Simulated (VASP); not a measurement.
# AlN in VASP: further runs

The runs below take AlN through single point, with r2SCAN.

Everything below comes from runs of VASP 6.6.1. Logs are shortened: lines on timing, memory, paths and dates and some standing lists are left out, and cuts for length are marked.

### Step 1. The cell of the first run

The cell holds a slab with vacuum, 2 atoms: a = 2.960 Å, b = 2.960 Å, c = 28.000 Å, α = 90.00°, β = 90.00°, γ = 120.00°.

### Step 2. Single point, r2SCAN

POSCAR

```
AlN
1.0
    2.9600000000      0.0000000000      0.0000000000
   -1.4800000000      2.5634351952      0.0000000000
    0.0000000000      0.0000000000     28.0000000000
Al N
1 1
Direct
    0.3333333333      0.6666666667      0.5153035714
    0.6666666667      0.3333333333      0.4846964286
```

INCAR.step1

```
  PREC = Accurate
  ENCUT = 580
  ISMEAR = 0
  SIGMA = 0.02
  LREAL = False
  LASPH = True
  NELM = 120
  LDIPOL = True
  IDIPOL = 3
  DIPOL = 0.5 0.5 0.500
  NBANDS = 11
  GGA = PE
  ALGO = Normal
  EDIFF = 1E-5
  LWAVE = True
  LCHARG = False
  GGA_COMPAT = False
  NELMDL = -8
```

INCAR.step2

```
  PREC = Accurate
  ENCUT = 580
  EDIFF = 1E-6
  ISMEAR = 0
  SIGMA = 0.02
  LREAL = False
  LASPH = True
  NELM = 120
  ALGO = Normal
  ISIF = 2
  LWAVE = False
  LCHARG = False
  LDIPOL = True
  IDIPOL = 3
  DIPOL = 0.5 0.5 0.500
  METAGGA = R2SCAN
  LMIXTAU = True
  NBANDS = 11
  ISTART = 1
  GGA_COMPAT = False
```

KPOINTS

```
Automatic mesh
0
Gamma
  9 9 1
```

Potentials or basis: VASP PAW PBE potentials, release 64 (Al, N).

The run is started by

```bash
$ cat potpaw_PBE.64/Al/POTCAR potpaw_PBE.64/N/POTCAR > POTCAR
$ cp INCAR.step1 INCAR
$ mpirun -np 1 vasp_std > vasp.out
$ cp INCAR.step2 INCAR
$ mpirun -np 1 vasp_std > vasp.out
```

OUTCAR:

```text
PREC = Accurate
   ENCUT = 580
   EDIFF = 1E-6
   ISMEAR = 0
   LREAL = False
   LASPH = True
   NELM = 120
   ISIF = 2
   METAGGA = R2SCAN
   ISTART = 1

 ion  position               nearest neighbor table
   1  0.333  0.667  0.515-   2 1.91   2 1.91   2 1.91
   2  0.667  0.333  0.485-   1 1.91   1 1.91   1 1.91

  LATTYP: Found a hexagonal cell.
 ALAT       =     2.9600000000
 C/A-ratio  =     9.4594594595

  Lattice vectors:

 A1 = (   2.9600000000,   0.0000000000,   0.0000000000)
 A2 = (  -1.4800000000,   2.5634351952,   0.0000000000)
 A3 = (   0.0000000000,   0.0000000000,  28.0000000000)

Analysis of symmetry for initial positions (statically):
=====================================================================
 Subroutine PRICEL returns:
 Original cell was already a primitive cell.

 Routine SETGRP: Setting up the symmetry group for a
 hexagonal supercell.

 Subroutine GETGRP returns: Found  6 space group operations
 (whereof  6 operations were pure point group operations)
 out of a pool of 24 trial point group operations.

The static configuration has the point symmetry C_3v.

Analysis of symmetry for dynamics (positions and initial velocities):
=====================================================================
 Subroutine PRICEL returns:
 Original cell was already a primitive cell.

 Routine SETGRP: Setting up the symmetry group for a
 hexagonal supercell.

 Subroutine GETGRP returns: Found  6 space group operations
 (whereof  6 operations were pure point group operations)
 out of a pool of 24 trial point group operations.

The dynamic configuration has the point symmetry C_3v.

 Subroutine INISYM returns: Found  6 space group operations
 (whereof  6 operations are pure point group operations),
 and found     1 'primitive' translations

----------------------------------------------------------------------------------------

                                     Primitive cell

  volume of cell :     212.4575

  direct lattice vectors                    reciprocal lattice vectors
     2.960000000  0.000000000  0.000000000     0.337837838  0.195050767  0.000000000
    -1.480000000  2.563435195  0.000000000     0.000000000  0.390101533  0.000000000
     0.000000000  0.000000000 28.000000000     0.000000000  0.000000000  0.035714286

  length of vectors
     2.960000000  2.960000000 28.000000000     0.390101533  0.390101533  0.035714286

  position of ions in fractional coordinates (direct lattice)
     0.333333333  0.666666667  0.515303571
     0.666666667  0.333333333  0.484696429

  ion indices of the primitive-cell ions
   primitive index   ion index
                 1           1
                 2           2

----------------------------------------------------------------------------------------

 KPOINTS: Automatic mesh

Automatic generation of k-mesh.
 Grid dimensions read from file:
 generate k-points for:    9    9    1

 Generating k-lattice:

  Cartesian coordinates                     Fractional coordinates (reciprocal lattice)
     0.037537538  0.021672307  0.000000000     0.111111111  0.000000000  0.000000000
     0.000000000  0.043344615  0.000000000     0.000000000  0.111111111  0.000000000
     0.000000000  0.000000000  0.035714286     0.000000000  0.000000000  1.000000000

  Length of vectors
     0.043344615  0.043344615  0.035714286

  Shift w.r.t. Gamma in fractional coordinates (k-lattice)
     0.000000000  0.000000000  0.000000000

 Subroutine IBZKPT returns following result:
 ===========================================

 Found     12 irreducible k-points:

 Following reciprocal coordinates:
            Coordinates               Weight
  0.000000  0.000000  0.000000      1.000000
  0.111111 -0.000000  0.000000      6.000000
  0.222222 -0.000000  0.000000      6.000000
  0.333333 -0.000000  0.000000      6.000000
  0.444444 -0.000000  0.000000      6.000000
  0.111111  0.111111  0.000000      6.000000
  0.222222  0.111111  0.000000     12.000000
  0.333333  0.111111  0.000000     12.000000
  0.444444  0.111111  0.000000      6.000000
  0.222222  0.222222  0.000000      6.000000
  0.333333  0.222222  0.000000     12.000000
  0.333333  0.333333  0.000000      2.000000
   k-points           NKPTS =     12   k-points in BZ     NKDIM =     12   number of bands    NBANDS=     11
   number of dos      NEDOS =    301   number of ions     NIONS =      2
   total plane-waves  NPLWV = 129024
   dimension x,y,z NGX =    24 NGY =   24 NGZ =  224
   dimension x,y,z NGXF=    48 NGYF=   48 NGZF=  448
   ions per type =               1   1
   NGX,Y,Z   is equivalent  to a cutoff of  13.48, 13.48, 13.30 a.u.
   NGXF,Y,Z  is equivalent  to a cutoff of  26.96, 26.96, 26.60 a.u.
 SYSTEM =  unknown system
   PREC   = accura    normal or accurate (medium, high low for compatibility)
   ISTART =      1    job   : 0-new  1-cont  2-samecut
   ICHARG =      0    charge: 1-file 2-atom 10-const
   ISPIN  =      1    spin polarized calculation?
   LNONCOLLINEAR =      F non collinear calculations
   LSORBIT =      F    spin-orbit coupling
   LASPH  =      T    aspherical Exc in radial PAW
   ENCUT  =  580.0 eV  42.63 Ry    6.53 a.u.   5.81  5.81 54.98*2*pi/ulx,y,z
   NELM   =    120;   NELMIN=  2; NELMDL=  0     # of ELM steps
   EDIFF  = 0.1E-05   stopping-criterion for ELM
   LREAL  =      F    real-space projection
   EDIFFG = 0.1E-04   stopping-criterion for IOM
   NSW    =      0    number of steps for IOM
   IBRION =     -1    ionic relax: 0-MD 1-quasi-New 2-CG
   NFREE  =      0    steps in history (QN), initial steepest desc. (CG)
   ISIF   =      2    stress and relaxation
   ISYM   =      2    0-nonsym 1-usesym 2-fastsym
   POTIM  = 0.5000    time-step for ionic-motion
   TEBEG  =    0.0;   TEEND  =   0.0 temperature during run
   PSTRESS=    0.0 pullay stress
   NELECT =       8.0000    total number of electrons
   NUPDOWN=      -1.0000    fix difference up-down
   EMIN   =  10.00;   EMAX   =-10.00  energy-range for DOS
   EFERMI =   0.00;   METHOD = LEGACY
   ISMEAR =     0;   SIGMA  =   0.02  broadening in eV -4-tet -1-fermi 0-gaus
   EFERMI_NEDOS =   21; number of points for ismear=-14 and -15
   IALGO  =     38    algorithm
   IMIX   =      4    mixing-type and parameters
     AMIX     =   0.40;   BMIX     =  1.00
     AMIX_MAG =   1.60;   BMIX_MAG =  1.00
  volume/ion in A,a.u.               =     106.23       716.87
  Fermi-wavevector in a.u.,A,eV,Ry     =   0.548716  1.036923  4.096565  0.301089
  Thomas-Fermi vector in A             =   1.579529
   LORBIT       =      0    0 simple, 1 ext, 2 COOP (PROOUT), +10 PAW based schemes
   METAGGA = R2SCAN    functional components
   LHFCALC =     F    Hartree Fock is set to
   AEXX    =    0.0000 exact exchange contribution
   IVDW    =     0    specifies the selected vdW correction
   LEPSILON=     F    determine dielectric tensor
   LRPA    =     F    only Hartree local field effects (RPA)
 non-spin polarized calculation
 Gauss-broadening in eV      SIGMA  =   0.02
  energy-cutoff  :      580.00
  volume of cell :      212.46
 maximum number of plane-waves:      6788
 NGX is ok and might be reduce to    24
   NGX = 11   NGY = 11   NGZ =109

 number of electron       8.0000002 magnetization

 dipolmoment           0.000000      0.000000     -0.188175 electrons x Angstroem

 Free energy of the ion-electron system (eV)
  ---------------------------------------------------
  ext. energy  EPLUGINS =         0.00000000
  ---------------------------------------------------
  free energy    TOTEN  =       -15.61128099 eV

  energy without entropy =      -15.61100237  energy(sigma->0) =      -15.61114168

 E-fermi :  -3.9038     XC(G=0):  -1.6786

 val. band max:       -3.9038188029   @ k =   0.0000   0.0000   0.0000
 cond. band min:      -3.9038182142   @ k =   0.0000   0.0000   0.0000
 fundamental gap:      0.0000005888
 Fermi energy:        -3.9038185085

 k-point     1 :       0.0000    0.0000    0.0000
  band No.  band energies     occupation
      1     -19.1919      2.00000
      2      -9.0514      2.00000
      3      -3.9884      2.00000
      4      -3.9038      1.00002
      5      -3.9038      0.99998
      6      -1.0913      0.00000
      7      -0.5026      0.00000
      8       0.4888      0.00000
      9       1.7965      0.00000
     10       3.1927      0.00000
     11       3.4920      0.00000

 k-point     2 :       0.1111   -0.0000    0.0000
  band No.  band energies     occupation
      1     -19.0330      2.00000
      2      -8.8333      2.00000
      3      -4.6920      2.00000
      4      -4.0397      2.00000
      5      -3.7097      0.00000
      6      -0.8073      0.00000
      7      -0.2182      0.00000
      8       0.7760      0.00000
      9       2.0928      0.00000
     10       3.5148      0.00000
     11       3.7609      0.00000

 k-point     3 :       0.2222   -0.0000    0.0000
  band No.  band energies     occupation
      1     -18.5948      2.00000
      2      -8.2602      2.00000
      3      -6.0896      2.00000
      4      -4.3613      2.00000
      5      -3.2476      0.00000
      6       0.0196      0.00000
      7       0.6130      0.00000
      8       1.6028      0.00000
      9       2.9128      0.00000
     10       4.1956      0.00000
     11       4.5024      0.00000
[... 99 lines left out ...]
 k-point    11 :       0.3333    0.2222    0.0000
  band No.  band energies     occupation
      1     -17.3794      2.00000
      2      -8.4401      2.00000
      3      -6.6059      2.00000
      4      -5.4746      2.00000
      5      -1.6458      0.00000
      6       0.5745      0.00000
      7       3.0101      0.00000
      8       4.2197      0.00000
      9       4.8019      0.00000
     10       5.7390      0.00000
     11       6.5650      0.00000

 k-point    12 :       0.3333    0.3333    0.0000
  band No.  band energies     occupation
      1     -17.2555      2.00000
      2      -7.7661      2.00000
      3      -7.7464      2.00000
      4      -5.2222      2.00000
      5      -0.8732      0.00000
      6      -0.0551      0.00000
      7       2.2271      0.00000
      8       6.1418      0.00000
      9       6.3364      0.00000
     10       6.5100      0.00000
     11       6.9266      0.00000

------------------------ aborting loop because EDIFF is reached ----------------------------------------

 vacuum level on the upper side and lower side of the slab       (xc-potential included)        -2.200         2.206

  FORCE on cell =-STRESS in cart. coord.  units (eV):
  Direction    XX          YY          ZZ          XY          YZ          ZX
  --------------------------------------------------------------------------------------
  -------------------------------------------------------------------------------------
  Total        1.1853183      1.1853183     -4.7183870     -0.0000000     -0.0000000      0.0000000
  in kB        8.9386823      8.9386823    -35.5821395     -0.0000000     -0.0000000      0.0000000
  external PRESSURE =      -5.9015917 kB  Pullay stress =       0.0000000 kB

 VOLUME and BASIS-vectors are now :
 -----------------------------------------------------------------------------
  energy-cutoff  :      580.00
  volume of cell :      212.46
      direct lattice vectors                 reciprocal lattice vectors
     2.960000000  0.000000000  0.000000000     0.337837838  0.195050767  0.000000000
    -1.480000000  2.563435195  0.000000000     0.000000000  0.390101533  0.000000000
     0.000000000  0.000000000 28.000000000     0.000000000  0.000000000  0.035714286

 POSITION                                       TOTAL-FORCE (eV/Angst)
 -----------------------------------------------------------------------------------
     -0.00000      1.70896     14.42850        -0.000000      0.000000     -5.513878
      1.48000      0.85448     13.57150         0.000000      0.000000      5.513878
 -----------------------------------------------------------------------------------
    total drift:                                0.000000      0.000000     -0.000015

  FREE ENERGIE OF THE ION-ELECTRON SYSTEM (eV)
  ---------------------------------------------------
  free  energy   TOTEN  =       -15.6112809850 eV

  energy  without entropy=      -15.6110023729  energy(sigma->0) =      -15.61114168

 vacuum level on the upper side and lower side of the slab        -1.065         3.423
```

It took 2.4 min on 1 thread of Intel Xeon (Emerald Rapids), shared host; peak memory 0.4 GiB.

Results:

| Item | Value |
| --- | --- |
| Free energy | -15.6113 eV |
| Largest force | 5.514 eV/Å |
| Band gap on the k mesh | zero (filled and empty bands touch) |

Forces in eV/Å, atoms in the order of the input:
```
Al   0.000  0.000 -5.514
N    0.000  0.000  5.514
```

Levels at points of the mesh, in eV from the Fermi level:
```csv
k point,band 2,band 3,band 4,band 5,band 6,band 7
"(0.00, 0.00, 0.00)",-5.15,-0.08,0.00,0.00,2.81,3.40
```

Caveat: the PAW data sets were made with another functional, which shifts forces and pressure a little.

### Step 3. Single point, r2SCAN

POSCAR

```
AlN
1.0
    2.9600000000      0.0000000000      0.0000000000
   -1.4800000000      2.5634351952      0.0000000000
    0.0000000000      0.0000000000     28.0000000000
Al N
1 1
Direct
    0.3333333333      0.6666666667      0.5178571429
    0.6666666667      0.3333333333      0.4821428571
```

INCAR.step1

```
ALGO     = Normal         # electronic algorithm
DIPOL    = 0.5 0.5 0.500
EDIFF    = 1E-5           # SCF threshold, eV
ENCUT    = 580            # plane-wave cutoff, eV
GGA      = PE             # functional
GGA_COMPAT= F            
IDIPOL   = 3            
ISMEAR   = 0              # smearing method
LASPH    = T              # aspherical terms in the spheres
LCHARG   = F              # write CHGCAR
LDIPOL   = T            
LREAL    = F              # projectors in reciprocal space
LWAVE    = T              # write WAVECAR
NBANDS   = 11             # bands
NELM     = 120            # most SCF steps
NELMDL   = -8           
PREC     = Accurate       # precision mode
SIGMA    = 0.02           # smearing width, eV
```

INCAR.step2

```
ALGO     = Normal         # electronic algorithm
DIPOL    = 0.5 0.5 0.500
EDIFF    = 1E-6           # SCF threshold, eV
ENCUT    = 580            # plane-wave cutoff, eV
GGA_COMPAT= F            
IDIPOL   = 3            
ISIF     = 2              # what is computed and relaxed
ISMEAR   = 0              # smearing method
ISTART   = 1            
LASPH    = T              # aspherical terms in the spheres
LCHARG   = F              # write CHGCAR
LDIPOL   = T            
LMIXTAU  = T            
LREAL    = F              # projectors in reciprocal space
LWAVE    = F              # write WAVECAR
METAGGA  = R2SCAN         # meta-GGA
NBANDS   = 11             # bands
NELM     = 120            # most SCF steps
PREC     = Accurate       # precision mode
SIGMA    = 0.02           # smearing width, eV
```

KPOINTS

```
k-points
0
Gamma
  9 9 1
```

Potentials or basis: VASP PAW PBE potentials, release 64 (Al, N).

The run is started by

```bash
$ cat potpaw_PBE.64/Al/POTCAR potpaw_PBE.64/N/POTCAR > POTCAR
$ cp INCAR.step1 INCAR
$ mpirun -np 1 vasp_std > vasp.out
$ cp INCAR.step2 INCAR
$ mpirun -np 1 vasp_std > vasp.out
```

Run time: 3.3 min. Hardware: 1 thread of Intel Xeon 8481C, shared host; peak memory 0.4 GiB.

It converged, with:

```
Free energy            : -14.7937 eV
Largest force          : 5.838 eV/Å
Band gap on the k mesh : zero (bands 4 and 5 overlap by 0.14 eV)
```

Forces in eV/Å, atoms in the order of the input:
```
Al   0.000  0.000 -5.838
N    0.000  0.000  5.838
```

Levels at points of the mesh, in eV from the Fermi level:
```tsv
k point	band 1	band 2	band 3	band 4	band 5	band 6	band 7	band 8	band 9
(0.00, 0.00, 0.00)	-15.28	-5.65	-0.50	0.15	0.15	3.06	3.78	4.71	5.95
```

Caveat: the PAW data sets were made with another functional, which shifts forces and pressure a little.

The gap in the log of VASP goes by the Fermi energy; the results here count the filled bands.